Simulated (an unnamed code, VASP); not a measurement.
# Two plane-wave programs on Ga

```
CELL_PARAMETERS angstrom
1.40397 -4.02978 -0.01212
1.40397 4.02978 -0.01212
-0.14841 0.00000 3.38747
ATOMIC_POSITIONS crystal
Ga 0.86781 0.13657 0.25543
Ga 0.13219 0.86343 0.74457
```

Change from the starting cell: all atoms moved at random, sigma 0.02 Å a component.

Alike in both runs: task single point; functional PBE; k mesh 12 × 12 × 10; occupations gaussian, width 0.15 eV; no spin polarisation.

|  | VASP | unnamed code |
| --- | --- | --- |
| version | VASP 6.6.1 | unnamed code |
| potentials or method | VASP PAW PBE potentials, release 64 (Ga_d) | scalar-relativistic, plane waves, PAW |
| plane-wave cutoff (eV) | 500 | 420 |
| valence electrons in the cell | 26 | 26 |

|  | VASP | unnamed code | unnamed code less VASP |
| --- | --- | --- | --- |
| gap on the k mesh at the Fermi level (eV) | none | none | - |
| pressure (GPa) | 0.1 | 0.1 | +0.03 |
| traceless stress, the component that is largest in VASP (GPa) | -0.37 | -0.38 | -0.001 |
| rms of the force components (eV/Å) | 0.033 | 0.033 | -0.0005 |

Atom by atom the forces differ by 0.001 eV/Å (rms over components). A gap of «none» marks a metal or a gap that the smearing closes.

Time and hardware:

|  | VASP | unnamed code |
| --- | --- | --- |
| wall time | not given | 21 s |
| run on | 1 core | 1 thread |
| processor | virtual AMD Turin | Arm Neoverse V2 |
| launch command | `mpirun -np 1 vasp_std > vasp.out` | `dft run input.yaml --threads 1 --pin off --max-ram 2560MiB --backend cpu --events-out ev --progress --plain --runs-dir out` |

Each run was timed once on a host shared with other jobs, which can slow it. A time includes anything else that the run computed. The unnamed code was a development build. These times show the scale of the cost.
